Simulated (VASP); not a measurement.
# SnTe2 (P6_3mc) in VASP: relaxation of cell and atoms with PBE+D3(BJ)

Aim: the relaxation of cell and atoms of SnTe2 with PBE+D3(BJ).

All numbers are computed with VASP 6.6.1; they aren't measurements. Logs are shortened: lines on timing, memory, paths and dates and some standing lists are left out, and cuts for length are marked.

### 1 The cell of the first run

The structure is hexagonal, space group P6_3mc (No. 186). The conventional cell has a = 4.191 Å, b = 4.191 Å, c = 12.016 Å, α = 90.00°, β = 90.00°, γ = 120.00°. Sn (site symmetry 3m) has 6 Te at 2.99 to 3.02 Å within 3.9 Å. Te (site symmetry 3m) has 3 Sn at 2.99 Å and 3 Te at 3.44 Å within 3.9 Å. Within 4.0 Å of Te (site symmetry 3m) lie 3 Sn at 3.02 Å and 3 Te at 3.44 Å.

### 2 Relaxation of cell and atoms, PBE+D3(BJ)

Contents of INCAR:

```
ALGO     = Normal         # electronic algorithm
EDIFF    = 1E-6           # SCF threshold, eV
EDIFFG   = -0.01          # ionic threshold
ENCUT    = 600            # plane-wave cutoff, eV
GGA      = PE             # functional
IBRION   = 2              # ionic algorithm
ISIF     = 3              # what is computed and relaxed
ISMEAR   = 0              # smearing method
IVDW     = 12             # dispersion correction
LASPH    = True           # aspherical terms in the spheres
LCHARG   = False          # write CHGCAR
LREAL    = False          # projectors in reciprocal space
LWAVE    = False          # write WAVECAR
NELM     = 60             # most SCF steps
NSW      = 100            # ionic steps
PREC     = Accurate       # precision mode
SIGMA    = 0.1            # smearing width, eV
```

Contents of KPOINTS:

```
k-points
0
Gamma
  12 12 4
```

Contents of POSCAR:

```
SnTe2
1.0
    4.1910939000      0.0000000000      0.0000000000
   -2.0955470000      3.6295938000      0.0000000000
    0.0000000000      0.0000000000     12.0158787000
Sn Te
2 4
Direct
    0.3333333000      0.6666667000      0.1202110000
    0.6666667000      0.3333333000      0.6202110000
    0.6666667000      0.3333333000      0.9743190000
    0.0000000000      0.0000000000      0.2712600000
    0.3333333000      0.6666667000      0.4743190000
    0.0000000000      0.0000000000      0.7712600000
```

Potentials or basis: VASP PAW PBE potentials, release 64 (Sn_d, Te).

On the command line:

```bash
> cat potpaw_PBE.64/Sn_d/POTCAR potpaw_PBE.64/Te/POTCAR > POTCAR
> mpirun -np 1 vasp_std > vasp.out
```

OUTCAR:

```text
EDIFF = 1E-6
   EDIFFG = -0.01
   ENCUT = 600
   GGA = PE
   IBRION = 2
   ISIF = 3
   ISMEAR = 0
   IVDW = 12
   LASPH = True
   LREAL = False
   NELM = 60
   NSW = 100
   PREC = Accurate
 IVDW          = 12

 ion  position               nearest neighbor table
   1  0.333  0.667  0.120-   3 2.99   3 2.99   3 2.99   4 3.02   4 3.02   4 3.02
   2  0.667  0.333  0.620-   5 2.99   5 2.99   5 2.99   6 3.02   6 3.02   6 3.02
   3  0.667  0.333  0.974-   1 2.99   1 2.99   1 2.99   6 3.44   6 3.44   6 3.44
   4  0.000  0.000  0.271-   1 3.02   1 3.02   1 3.02   5 3.44   5 3.44   5 3.44
   5  0.333  0.667  0.474-   2 2.99   2 2.99   2 2.99   4 3.44   4 3.44   4 3.44
   6  0.000  0.000  0.771-   2 3.02   2 3.02   2 3.02   3 3.44   3 3.44   3 3.44

  LATTYP: Found a hexagonal cell.
 ALAT       =     4.1910939000
 C/A-ratio  =     2.8670029798

  Lattice vectors:

 A1 = (   4.1910939000,   0.0000000000,   0.0000000000)
 A2 = (  -2.0955470000,   3.6295938000,   0.0000000000)
 A3 = (   0.0000000000,   0.0000000000,  12.0158787000)

Analysis of symmetry for initial positions (statically):
=====================================================================
 Subroutine PRICEL returns:
 Original cell was already a primitive cell.

 Routine SETGRP: Setting up the symmetry group for a
 hexagonal supercell.

 Subroutine GETGRP returns: Found 12 space group operations
 (whereof  6 operations were pure point group operations)
 out of a pool of 24 trial point group operations.

The static configuration has the point symmetry C_3v.
 The point group associated with its full space group is C_6v.

Analysis of symmetry for dynamics (positions and initial velocities):
=====================================================================
 Subroutine PRICEL returns:
 Original cell was already a primitive cell.

 Routine SETGRP: Setting up the symmetry group for a
 hexagonal supercell.

 Subroutine GETGRP returns: Found 12 space group operations
 (whereof  6 operations were pure point group operations)
 out of a pool of 24 trial point group operations.

The dynamic configuration has the point symmetry C_3v.
 The point group associated with its full space group is C_6v.

 Subroutine INISYM returns: Found 12 space group operations
 (whereof  6 operations are pure point group operations),
 and found     1 'primitive' translations

----------------------------------------------------------------------------------------

                                     Primitive cell

  volume of cell :     182.7852

  direct lattice vectors                    reciprocal lattice vectors
     4.191093900  0.000000000  0.000000000     0.238601192  0.137756465  0.000000000
    -2.095547000  3.629593800  0.000000000     0.000000000  0.275512924  0.000000000
     0.000000000  0.000000000 12.015878700     0.000000000  0.000000000  0.083223210

  length of vectors
     4.191093900  4.191093936 12.015878700     0.275512926  0.275512924  0.083223210

  position of ions in fractional coordinates (direct lattice)
     0.333333300  0.666666700  0.120211000
     0.666666700  0.333333300  0.620211000
     0.666666700  0.333333300  0.974319000
     0.000000000  0.000000000  0.271260000
     0.333333300  0.666666700  0.474319000
     0.000000000  0.000000000  0.771260000

  ion indices of the primitive-cell ions
   primitive index   ion index
                 1           1
                 2           2
                 3           3
                 4           4
                 5           5
                 6           6

----------------------------------------------------------------------------------------

 KPOINTS: k-points

Automatic generation of k-mesh.
 Grid dimensions read from file:
 generate k-points for:   12   12    4

 Generating k-lattice:

  Cartesian coordinates                     Fractional coordinates (reciprocal lattice)
     0.019883433  0.011479705  0.000000000     0.083333333  0.000000000  0.000000000
     0.000000000  0.022959410  0.000000000     0.000000000  0.083333333  0.000000000
     0.000000000  0.000000000  0.020805803     0.000000000  0.000000000  0.250000000

  Length of vectors
     0.022959411  0.022959410  0.020805803

  Shift w.r.t. Gamma in fractional coordinates (k-lattice)
     0.000000000  0.000000000  0.000000000

 Subroutine IBZKPT returns following result:
 ===========================================

 Found     57 irreducible k-points:

 Following reciprocal coordinates:
            Coordinates               Weight
  0.000000  0.000000  0.000000      1.000000
  0.083333  0.000000  0.000000      6.000000
  0.166667 -0.000000  0.000000      6.000000
  0.250000  0.000000  0.000000      6.000000
  0.333333  0.000000  0.000000      6.000000
  0.416667  0.000000  0.000000      6.000000
[... 16 lines left out ...]
  0.250000  0.000000  0.250000     12.000000
  0.333333  0.000000  0.250000     12.000000
 [... further k-points ...]
   k-points           NKPTS =     57   k-points in BZ     NKDIM =     57   number of bands    NBANDS=     31
   number of dos      NEDOS =    301   number of ions     NIONS =      6
   total plane-waves  NPLWV = 124416
   dimension x,y,z NGX =    36 NGY =   36 NGZ =   96
   dimension x,y,z NGXF=    72 NGYF=   72 NGZF=  192
   ions per type =               2   4
   NGX,Y,Z   is equivalent  to a cutoff of  14.28, 14.28, 13.28 a.u.
   NGXF,Y,Z  is equivalent  to a cutoff of  28.56, 28.56, 26.56 a.u.
 SYSTEM =  unknown system
   PREC   = accura    normal or accurate (medium, high low for compatibility)
   ISTART =      0    job   : 0-new  1-cont  2-samecut
   ICHARG =      2    charge: 1-file 2-atom 10-const
   ISPIN  =      1    spin polarized calculation?
   LNONCOLLINEAR =      F non collinear calculations
   LSORBIT =      F    spin-orbit coupling
   LASPH  =      T    aspherical Exc in radial PAW
   ENCUT  =  600.0 eV  44.10 Ry    6.64 a.u.   8.37  8.37 24.00*2*pi/ulx,y,z
   NELM   =     60;   NELMIN=  2; NELMDL= -5     # of ELM steps
   EDIFF  = 0.1E-05   stopping-criterion for ELM
   LREAL  =      F    real-space projection
   EDIFFG = -.1E-01   stopping-criterion for IOM
   NSW    =    100    number of steps for IOM
   IBRION =      2    ionic relax: 0-MD 1-quasi-New 2-CG
   NFREE  =      1    steps in history (QN), initial steepest desc. (CG)
   ISIF   =      3    stress and relaxation
   ISYM   =      2    0-nonsym 1-usesym 2-fastsym
   POTIM  = 0.5000    time-step for ionic-motion
   TEBEG  =    0.0;   TEEND  =   0.0 temperature during run
   PSTRESS=    0.0 pullay stress
   NELECT =      52.0000    total number of electrons
   NUPDOWN=      -1.0000    fix difference up-down
   EMIN   =  10.00;   EMAX   =-10.00  energy-range for DOS
   EFERMI =   0.00;   METHOD = LEGACY
   ISMEAR =     0;   SIGMA  =   0.10  broadening in eV -4-tet -1-fermi 0-gaus
   EFERMI_NEDOS =   21; number of points for ismear=-14 and -15
   IALGO  =     38    algorithm
   IMIX   =      4    mixing-type and parameters
     AMIX     =   0.40;   BMIX     =  1.00
     AMIX_MAG =   1.60;   BMIX_MAG =  1.00
  volume/ion in A,a.u.               =      30.46       205.58
  Fermi-wavevector in a.u.,A,eV,Ry     =   1.076702  2.034672 15.773068  1.159288
  Thomas-Fermi vector in A             =   2.212594
   LORBIT       =      0    0 simple, 1 ext, 2 COOP (PROOUT), +10 PAW based schemes
   GGA     = PE    functional components
   LHFCALC =     F    Hartree Fock is set to
   AEXX    =    0.0000 exact exchange contribution
   IVDW    =    12    specifies the selected vdW correction
   LEPSILON=     F    determine dielectric tensor
   LRPA    =     F    only Hartree local field effects (RPA)
 conjugate gradient relaxation of ions
 non-spin polarized calculation
 Gauss-broadening in eV      SIGMA  =   0.10
  energy-cutoff  :      600.00
  volume of cell :      182.79
 maximum number of plane-waves:      6197
 NGX is ok and might be reduce to    36
   NGX = 17   NGY = 17   NGZ = 47

--------------------------------------- Ionic step        1  -------------------------------------------

 number of electron      51.9999996 magnetization

 Free energy of the ion-electron system (eV)
  ---------------------------------------------------
  ext. energy  EPLUGINS =         0.00000000
  ---------------------------------------------------
  free energy    TOTEN  =       -20.81695233 eV

  energy without entropy =      -20.80263306  energy(sigma->0) =      -20.80979270

------------------------ aborting loop because EDIFF is reached ----------------------------------------

 Edisp (eV)   -2.60580

 E8    (eV) :    -1.2161

  FORCE on cell =-STRESS in cart. coord.  units (eV):
  Direction    XX          YY          ZZ          XY          YZ          ZX
  --------------------------------------------------------------------------------------
  -------------------------------------------------------------------------------------
  Total      -0.00772    -0.00772    -0.00533     0.00000     0.00000     0.00000
  in kB      -0.06765    -0.06765    -0.04671     0.00000     0.00000     0.00000
  external pressure =       -0.06 kB  Pullay stress =        0.00 kB
[... 69 lines left out ...]
  energy  without entropy=      -23.4084166996  energy(sigma->0) =      -23.41559697

--------------------------------------- Ionic step        3  -------------------------------------------

 number of electron      51.9999996 magnetization

 Free energy of the ion-electron system (eV)
  ---------------------------------------------------
  ext. energy  EPLUGINS =         0.00000000
  ---------------------------------------------------
  free energy    TOTEN  =       -20.81551514 eV

  energy without entropy =      -20.80106349  energy(sigma->0) =      -20.80828932

 E-fermi :   6.7502     XC(G=0):  -9.6007

 val. band max:        6.7235477911   @ k =   0.2500   0.0000   0.0000
 cond. band min:       6.7588567569   @ k =   0.2500   0.1667   0.0000
 fundamental gap:      0.0353089658
 Fermi energy:         6.7502082187

 k-point     1 :       0.0000    0.0000    0.0000
  band No.  band energies     occupation
      1     -14.8243      2.00000
      2     -14.8243      2.00000
      3     -14.8242      2.00000
      4     -14.8242      2.00000
      5     -14.8049      2.00000
      6     -14.8047      2.00000
[... 805 lines left out ...]
     30       9.8537      0.00000
     31       9.9136      0.00000

 [... further k-points ...]

------------------------ aborting loop because EDIFF is reached ----------------------------------------

 Edisp (eV)   -2.60730

 E8    (eV) :    -1.2168

  FORCE on cell =-STRESS in cart. coord.  units (eV):
  Direction    XX          YY          ZZ          XY          YZ          ZX
  --------------------------------------------------------------------------------------
  -------------------------------------------------------------------------------------
  Total       0.02965     0.02965     0.00259    -0.00000     0.00000    -0.00000
  in kB       0.26006     0.26006     0.02274    -0.00000     0.00000    -0.00000
  external pressure =        0.18 kB  Pullay stress =        0.00 kB
[... 21 lines left out ...]
  FREE ENERGIE OF THE ION-ELECTRON SYSTEM (eV)
  ---------------------------------------------------
  free  energy   TOTEN  =       -23.4228113262 eV

  energy  without entropy=      -23.4083596766  energy(sigma->0) =      -23.41558550

 reached required accuracy - stopping structural energy minimisation
```

Wall time 5.5 min (1 thread of Intel Xeon 6975P-C (Granite Rapids), shared host); peak memory 0.6 GiB.

What came out:

```yaml
Free_energy: -23.4228 eV
Relaxed_volume: 30.45 Å³/atom
Relaxed_cell: a = 4.190 Å, b = 4.190 Å, c = 12.014 Å, α = 90.00°, β = 90.00°, γ = 120.00°
Space_group_after_relaxing_to_0.1_Å: P6_3mc (No. 186)
Energy_gained_by_relaxing: 0.0 meV/atom
Ionic_steps: 3
Pressure_after_relaxing: 0.0 GPa
Largest_force_after_relaxing: 0.005 eV/Å
Band_gap_on_the_k_mesh: zero (bands 26 and 27 overlap by 0.62 eV)
Dispersion_energy_per_atom: -0.435 eV
```

Forces on the atoms (eV/Å):
```
Sn   0.000  0.000 -0.003
Sn   0.000  0.000 -0.003
Te   0.000  0.000 -0.002
Te   0.000  0.000  0.005
Te   0.000  0.000 -0.002
Te   0.000  0.000  0.005
```

Final structure:
```
CELL_PARAMETERS angstrom
4.19022 0.00000 0.00000
-2.09511 3.62884 0.00000
0.00000 0.00000 12.01415
ATOMIC_POSITIONS crystal
Sn 0.33333 0.66667 0.12021
Sn 0.66667 0.33333 0.62021
Te 0.66667 0.33333 0.97415
Te 0.00000 0.00000 0.27143
Te 0.33333 0.66667 0.47415
Te 0.00000 0.00000 0.77143
```

Caveat: semilocal functionals underestimate gaps, so a narrow gap can read as zero; spin-orbit coupling is left out, which moves the levels of the heavy elements.
